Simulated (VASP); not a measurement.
Runs of VASP 6.6.1 on LuH2. The structure is that of space group P6/mmm (No. 191), or close to it. The cells are those of the table. 

```tsv
task	cell	k mesh	cutoff (eV)	gap on the mesh (eV)	pressure (GPa)	relaxed volume (Å³/atom)
relaxation of cell and atoms	relaxed from a = 3.277, b = 3.277, c = 2.901 Å, angles 90.0, 90.0, 120.0°, 3 atoms	8 × 8 × 8	600	none	0.3	9.05
relaxation of cell and atoms	relaxed from a = 3.170, b = 3.170, c = 3.487 Å, angles 90.0, 90.0, 120.0°, 3 atoms	8 × 8 × 7	600	none	0.0	9.05
single point	a = 3.295, b = 3.295, c = 2.876 Å, angles 90.0, 90.0, 120.0°, 3 atoms	8 × 8 × 8	520	none	(a)	-
single point	a = 3.277, b = 3.277, c = 2.901 Å, angles 90.0, 90.0, 120.0°, 3 atoms	8 × 8 × 7	520	none	0.5	-
```

Alike in all rows: level LDA; potentials or basis VASP PAW PBE potentials, release 64 (Lu, H); no spin polarisation; smearing gaussian 0.1 eV.

Q: Fill in the values left out.

A: (a) 0.4.

Caveats: the PAW data sets were made with another functional, which shifts forces and pressure a little; spin-orbit coupling is left out, which moves the levels of the heavy elements; an odd number of electrons without spin polarisation forces a metal; a magnetic or distorted state may lie lower; a cell axis changed by over 15 % at a fixed basis, so the end point is rough (at least some runs).

A k mesh can miss the band edges, and the runs leave out spin-orbit coupling on Lu.

A gap of «none» marks levels without a gap at the run's occupations.

Wall times with 3 atoms in the input: LDA single point (2 runs), 14 s each; LDA cell relaxation (2 runs), 52 s to 1.9 min each. They ran on one MPI rank of various Intel Xeon processors. Launch command: `mpirun -np 1 vasp_std > vasp.out`. The times give a sense of scale, and aren't a controlled comparison. The hosts were shared, so the times are rough.
